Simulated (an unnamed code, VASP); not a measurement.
Two plane-wave programs on Li3Si2N

```
Li Si N
1.0
     2.39699    1.38391    3.91218
    -2.39699    1.38391    3.91218
     0.00000   -2.76781    3.91218
Li Si N
3 2 1
Direct
  0.50000 0.50000 0.00000
  0.00000 0.50000 0.50000
  0.50000 0.00000 0.50000
  0.14769 0.14769 0.14769
  0.85231 0.85231 0.85231
  0.00000 0.00000 0.00000
```

Alike in both runs: task relaxation of cell and atoms; functional PBE; k mesh 12 × 12 × 12; occupations gaussian, width 0.1 eV; no spin polarisation.

|  | VASP | unnamed code |
| --- | --- | --- |
| version | VASP 6.6.1 | unnamed code |
| potentials or method | VASP PAW PBE potentials, release 64 (Li_sv, Si, N) | scalar-relativistic, plane waves, PAW |
| plane-wave cutoff (eV) | 600 | 420 |
| valence electrons in the cell | 22 | 22 |

VASP gave:

- gap on the k mesh at the Fermi level, each at its own relaxed structure (eV): none
- relaxed volume (Å³/atom): 12.83
- relaxed length of the cell vector where the two differ most in proportion (Å): 4.786

**Question.** Which values does the unnamed code return?

**Answer.** gap on the k mesh at the Fermi level, each at its own relaxed structure (eV): none; relaxed volume (Å³/atom): 12.89; relaxed length of the cell vector where the two differ most in proportion (Å): 4.790.

A gap of «none» marks a metal or a gap that the smearing closes.

Noted on VASP's run: the cutoff is under 1.25 times that of the potentials, so the pressure is a little rough.

Cost of the runs:

- unnamed code: 26 s of wall time on 1 thread of an AMD EPYC 9R45 (Zen 5), started by `dft run input.yaml --threads 1 --pin off --max-ram 2560MiB --backend cpu --events-out ev --progress --plain --runs-dir out`.

Each run was timed once on a shared host, so it is rough. The unnamed code's time covers its whole relaxation, of 6 steps. The unnamed code was a development build. These times show the scale of the cost.
